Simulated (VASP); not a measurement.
Write the native input for VASP 6.6.1 that does the following.

| Property | Result |
| --- | --- |
| Task | single point |
| Functional | r2SCAN |
| Potentials or basis | VASP PAW PBE potentials, release 64 (Sn_d, Te) |
| Cutoff | 550 eV |
| k mesh | 9 × 9 × 9 |
| Occupations | fermi-dirac, width 0.1 eV |
| Spin | no spin polarisation |
| Dipole correction | no |
| Further INCAR settings | ALGO = Normal; EDIFF = 1e-06; NBANDS = 17 |

The system is SnTe.

```
CELL_PARAMETERS angstrom
0.00000 3.19597 3.19597
3.19597 0.00000 3.19597
3.19597 3.19597 0.00000
ATOMIC_POSITIONS crystal
Sn 0.00000 0.00000 0.00000
Te 0.50000 0.50000 0.50000
```

The input as run:

POSCAR

```
SnTe
1.0
    0.0000000000      3.1959660000      3.1959660000
    3.1959660000      0.0000000000      3.1959660000
    3.1959660000      3.1959660000      0.0000000000
Sn Te
1 1
Direct
    0.0000000000      0.0000000000      0.0000000000
    0.5000000000      0.5000000000      0.5000000000
```

INCAR.step1

```
SYSTEM = SnTe
ALGO     = Normal         ! electronic algorithm
EDIFF    = 1E-5           ! SCF threshold, eV
ENCUT    = 550            ! plane-wave cutoff, eV
GGA      = PE             ! functional
GGA_COMPAT= .False.      
ISMEAR   = -1             ! smearing method
LASPH    = .True.         ! aspherical terms in the spheres
LCHARG   = .False.        ! write CHGCAR
LREAL    = .False.        ! projectors in reciprocal space
LWAVE    = .True.         ! write WAVECAR
NBANDS   = 17             ! bands
NELM     = 120            ! most SCF steps
PREC     = Accurate       ! precision mode
SIGMA    = 0.1            ! smearing width, eV
```

INCAR.step2

```
SYSTEM = SnTe
ALGO     = Normal         ! electronic algorithm
EDIFF    = 1E-6           ! SCF threshold, eV
ENCUT    = 550            ! plane-wave cutoff, eV
GGA_COMPAT= .False.      
ISIF     = 2              ! what is computed and relaxed
ISMEAR   = -1             ! smearing method
ISTART   = 1            
LASPH    = .True.         ! aspherical terms in the spheres
LCHARG   = .False.        ! write CHGCAR
LMIXTAU  = .True.       
LREAL    = .False.        ! projectors in reciprocal space
LWAVE    = .False.        ! write WAVECAR
METAGGA  = R2SCAN         ! meta-GGA
NBANDS   = 17             ! bands
NELM     = 120            ! most SCF steps
PREC     = Accurate       ! precision mode
SIGMA    = 0.1            ! smearing width, eV
```

KPOINTS

```
k-points
0
Gamma
  9 9 9
  0 0 0
```

Potentials or basis: VASP PAW PBE potentials, release 64 (Sn_d, Te).

Launch:

```sh
$ cat potpaw_PBE.64/Sn_d/POTCAR potpaw_PBE.64/Te/POTCAR > POTCAR
$ cp INCAR.step1 INCAR
$ mpirun -np 1 vasp_std > vasp.out
$ cp INCAR.step2 INCAR
$ mpirun -np 1 vasp_std > vasp.out
```

It gave:

```yaml
Pressure: -0.5 GPa
```

Caveat: the PAW data sets were made with another functional, which shifts forces and pressure a little.

Run time: 2.1 min on 1 thread of Intel Xeon 8481C, on a shared host, peak memory 0.24 GiB.
